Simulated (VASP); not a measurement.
# SiGe3Pt (Fmm2) in VASP: single point with PBE

Aim: the single point of SiGe3Pt with PBE.

Program: VASP 6.6.1. These are calculated values, not measurements. Logs are shortened: lines on timing, memory, paths and dates and some standing lists are left out, and cuts for length are marked.

## Step 1: The cell of the first run

The typed cell holds 5 atoms: a = 6.317 Å, b = 6.316 Å, c = 4.163 Å, α = 70.76°, β = 70.76°, γ = 38.48°.

The cell was generated, and may not be a known phase.

## Step 2: Single point, PBE

Input file INCAR:

```
ALGO     = Normal         # electronic algorithm
EDIFF    = 1E-6           # SCF threshold, eV
ENCUT    = 500            # plane-wave cutoff, eV
GGA      = PE             # functional
GGA_COMPAT= F            
ISIF     = 2              # what is computed and relaxed
ISMEAR   = 0              # smearing method
LASPH    = T              # aspherical terms in the spheres
LCHARG   = T              # write CHGCAR
LELF     = T              # ELF
LREAL    = F              # projectors in reciprocal space
LVHAR    = T            
LWAVE    = F              # write WAVECAR
NBANDS   = 36             # bands
NELM     = 120            # most SCF steps
PREC     = Accurate       # precision mode
SIGMA    = 0.2            # smearing width, eV
```

Input file KPOINTS:

```
k-points
0
Gamma
  4 4 4
```

Input file POSCAR:

```
SiGe3Pt
1.0
    0.0000000000      2.9441862976      5.5885163989
    2.9437715484      0.0000000000      5.5885163989
    2.9437715484      2.9441862976      0.0000000000
Si Ge Pt
1 3 1
Direct
    0.9614202415      0.9614202415      0.0385797585
    0.2625966186      0.2625966186      0.2374033814
    0.7625966186      0.7625966186      0.7374033814
    0.6159170054      0.6159170054      0.3840829946
    0.3974569159      0.3974569159      0.6025430841
```

Potentials or basis: VASP PAW PBE potentials, release 64 (Si, Ge_d, Pt).

Started as:

```
$ cat potpaw_PBE.64/Si/POTCAR potpaw_PBE.64/Ge_d/POTCAR potpaw_PBE.64/Pt/POTCAR > POTCAR
$ mpirun -np 1 vasp_std > vasp.out
```

OUTCAR:

```text
EDIFF = 1E-6
   ENCUT = 500
   GGA = PE
   ISIF = 2
   ISMEAR = 0
   LASPH = T
   LREAL = F
   NELM = 120
   PREC = Accurate

 ion  position               nearest neighbor table
   1  0.961  0.961  0.039-   5 3.03   5 3.03   5 3.03   5 3.03
   2  0.263  0.263  0.237-   5 2.57   5 2.57   4 2.65   4 2.65
   3  0.763  0.763  0.737-   5 2.57   5 2.57   4 2.65   4 2.65
   4  0.616  0.616  0.384-   5 2.44   3 2.65   3 2.65   2 2.65   2 2.65
   5  0.397  0.397  0.603-   4 2.44   2 2.57   2 2.57   3 2.57   3 2.57   1 3.03   1 3.03   1 3.03
                             1 3.03

  LATTYP: Found a face centered orthorhombic cell.
 ALAT       =     5.8875430968
 B/A-ratio  =     1.0001408904
 C/A-ratio  =     1.8984205490

  Lattice vectors:

 A1 = (   0.0000000000,   2.9441862976,   5.5885163989)
 A2 = (   2.9437715484,   0.0000000000,   5.5885163989)
 A3 = (   2.9437715484,   2.9441862976,   0.0000000000)

Analysis of symmetry for initial positions (statically):
=====================================================================
 Subroutine PRICEL returns:
 Original cell was already a primitive cell.

 Routine SETGRP: Setting up the symmetry group for a
 face centered orthorhombic supercell.

 Subroutine GETGRP returns: Found  4 space group operations
 (whereof  4 operations were pure point group operations)
 out of a pool of  8 trial point group operations.

The static configuration has the point symmetry C_2v.

Analysis of symmetry for dynamics (positions and initial velocities):
=====================================================================
 Subroutine PRICEL returns:
 Original cell was already a primitive cell.

 Routine SETGRP: Setting up the symmetry group for a
 face centered orthorhombic supercell.

 Subroutine GETGRP returns: Found  4 space group operations
 (whereof  4 operations were pure point group operations)
 out of a pool of  8 trial point group operations.

The dynamic configuration has the point symmetry C_2v.

 Subroutine INISYM returns: Found  4 space group operations
 (whereof  4 operations are pure point group operations),
 and found     1 'primitive' translations

[... 86 lines left out ...]
   ICHARG =      2    charge: 1-file 2-atom 10-const
   ISPIN  =      1    spin polarized calculation?
   LNONCOLLINEAR =      F non collinear calculations
   LSORBIT =      F    spin-orbit coupling
   LASPH  =      T    aspherical Exc in radial PAW
   ENCUT  =  500.0 eV  36.75 Ry    6.06 a.u.  11.52 11.52  7.59*2*pi/ulx,y,z
   NELM   =    120;   NELMIN=  2; NELMDL= -5     # of ELM steps
   EDIFF  = 0.1E-05   stopping-criterion for ELM
   LREAL  =      F    real-space projection
   EDIFFG = 0.1E-04   stopping-criterion for IOM
   NSW    =      0    number of steps for IOM
   IBRION =     -1    ionic relax: 0-MD 1-quasi-New 2-CG
   NFREE  =      0    steps in history (QN), initial steepest desc. (CG)
   ISIF   =      2    stress and relaxation
   ISYM   =      2    0-nonsym 1-usesym 2-fastsym
   POTIM  = 0.5000    time-step for ionic-motion
   TEBEG  =    0.0;   TEEND  =   0.0 temperature during run
   PSTRESS=    0.0 pullay stress
   NELECT =      56.0000    total number of electrons
   NUPDOWN=      -1.0000    fix difference up-down
   EMIN   =  10.00;   EMAX   =-10.00  energy-range for DOS
   EFERMI =   0.00;   METHOD = LEGACY
   ISMEAR =     0;   SIGMA  =   0.20  broadening in eV -4-tet -1-fermi 0-gaus
   EFERMI_NEDOS =   21; number of points for ismear=-14 and -15
   IALGO  =     38    algorithm
   IMIX   =      4    mixing-type and parameters
     AMIX     =   0.40;   BMIX     =  1.00
     AMIX_MAG =   1.60;   BMIX_MAG =  1.00
  volume/ion in A,a.u.               =      19.37       130.74
  Fermi-wavevector in a.u.,A,eV,Ry     =   1.363763  2.577138 25.304785  1.859849
  Thomas-Fermi vector in A             =   2.490138
   LORBIT       =      0    0 simple, 1 ext, 2 COOP (PROOUT), +10 PAW based schemes
   GGA     = PE    functional components
   LHFCALC =     F    Hartree Fock is set to
   AEXX    =    0.0000 exact exchange contribution
   IVDW    =     0    specifies the selected vdW correction
   LEPSILON=     F    determine dielectric tensor
   LRPA    =     F    only Hartree local field effects (RPA)
 non-spin polarized calculation
 Gauss-broadening in eV      SIGMA  =   0.20
  energy-cutoff  :      500.00
  volume of cell :       96.87
 maximum number of plane-waves:      2477
 NGX is ok and might be reduce to    48
   NGX = 23   NGY = 23   NGZ = 15

 number of electron      56.0000009 magnetization

 Free energy of the ion-electron system (eV)
  ---------------------------------------------------
  ext. energy  EPLUGINS =         0.00000000
  ---------------------------------------------------
  free energy    TOTEN  =       -24.19145202 eV

  energy without entropy =      -24.14118139  energy(sigma->0) =      -24.16631671

 E-fermi :   6.9399     XC(G=0): -10.9355

 val. band max:        6.8390465220   @ k =   0.5000   0.2500   0.0000
 cond. band min:       6.9668948502   @ k =   0.5000   0.5000   0.0000
 fundamental gap:      0.1278483282
 Fermi energy:         6.9398840804

 k-point     1 :       0.0000    0.0000    0.0000
  band No.  band energies     occupation
      1     -18.0995      2.00000
      2     -18.0709      2.00000
      3     -18.0423      2.00000
      4     -18.0423      2.00000
      5     -18.0019      2.00000
      6     -17.9950      2.00000
[... 691 lines left out ...]
     35      13.3128      0.00000
     36      14.2981      0.00000

------------------------ aborting loop because EDIFF is reached ----------------------------------------

  FORCE on cell =-STRESS in cart. coord.  units (eV):
  Direction    XX          YY          ZZ          XY          YZ          ZX
  --------------------------------------------------------------------------------------
  -------------------------------------------------------------------------------------
  Total        0.1123697      0.1085510      0.2187755      0.0000000      0.0000000      0.0000000
  in kB        1.8585062      1.7953467      3.6183739      0.0000000      0.0000000      0.0000000
  external PRESSURE =       2.4240756 kB  Pullay stress =       0.0000000 kB

 VOLUME and BASIS-vectors are now :
 -----------------------------------------------------------------------------
  energy-cutoff  :      500.00
  volume of cell :       96.87
      direct lattice vectors                 reciprocal lattice vectors
     0.000000000  2.944186298  5.588516399    -0.169850137  0.169826210  0.089469184
     2.943771548  0.000000000  5.588516399     0.169850137 -0.169826210  0.089469184
     2.943771548  2.944186298  0.000000000     0.169850137  0.169826210 -0.089469184

 POSITION                                       TOTAL-FORCE (eV/Angst)
 -----------------------------------------------------------------------------------
      2.94377      2.94419     10.74583         0.000000      0.000000      0.028751
      1.47189      1.47209      2.93505        -0.000000     -0.000000     -0.032867
      4.41566      4.41628      8.52357         0.000000      0.000000     -0.032867
      2.94377      2.94419      6.88412         0.000000      0.000000     -0.016738
      2.94377      2.94419      4.44239         0.000000      0.000000      0.053722
 -----------------------------------------------------------------------------------
    total drift:                                0.000173      0.000173      0.000968

  FREE ENERGIE OF THE ION-ELECTRON SYSTEM (eV)
  ---------------------------------------------------
  free  energy   TOTEN  =       -24.1914520220 eV

  energy  without entropy=      -24.1411813949  energy(sigma->0) =      -24.16631671
```

stdout:

```text
POSCAR found type information on POSCAR SiGePt
 POSCAR found :  3 types and       5 ions
 scaLAPACK will be used
 LDA part: xc-table for (Slater+PW92), standard interpolation
 POSCAR, INCAR and KPOINTS ok, starting setup
 FFT: planning ... GRIDC
 FFT: planning ... GRID_SOFT
 FFT: planning ... GRID
 WAVECAR not read
 entering main loop
```

Run time: 81 s. Hardware: 1 thread of Intel Xeon 8481C, shared host; peak memory 0.26 GiB.

Results:

| Quantity | Value |
| --- | --- |
| Free energy | -24.1915 eV |
| Pressure | 0.2 GPa |
| Largest force | 0.054 eV/Å |
| Band gap on the k mesh | zero (bands 28 and 29 overlap by 1.86 eV) |

Forces on the atoms (eV/Å):
```
Si   0.000  0.000  0.029
Ge   0.000  0.000 -0.033
Ge   0.000  0.000 -0.033
Ge   0.000  0.000 -0.017
Pt   0.000  0.000  0.054
```

Stress tensor (GPa, compression positive):
```
0.19 0.00 0.00
0.00 0.18 0.00
0.00 0.00 0.36
```

Levels at points of the mesh, in eV from the Fermi level:
```csv
k point,band 24,band 25,band 26,band 27,band 28,band 29,band 30,band 31,band 32,band 33
"(0.00, 0.00, 0.00)",-2.91,-2.03,-2.03,-1.85,-0.68,-0.68,-0.34,2.94,3.57,3.58
"(0.50, 0.00, 0.00)",-3.55,-2.35,-1.40,-1.26,-0.84,0.59,1.38,1.96,2.22,3.65
"(0.50, 0.50, 0.00)",-3.18,-3.18,-2.65,0.03,1.19,1.19,1.34,1.51,2.35,3.03
"(0.50, 0.00, 0.50)",-3.43,-3.23,-2.88,-2.58,-2.48,-0.48,0.72,3.37,3.66,4.21
"(0.00, 0.50, 0.50)",-3.43,-3.23,-2.88,-2.58,-2.48,-0.48,0.73,3.37,3.66,4.21
```

Caveat: the k points lie up to 0.40 Å⁻¹ apart, too coarse for converged energies and pressures of a metal; spin-orbit coupling is left out, which moves the levels of the heavy elements.

The gap in the log of VASP goes by the Fermi energy; the results here count the filled bands.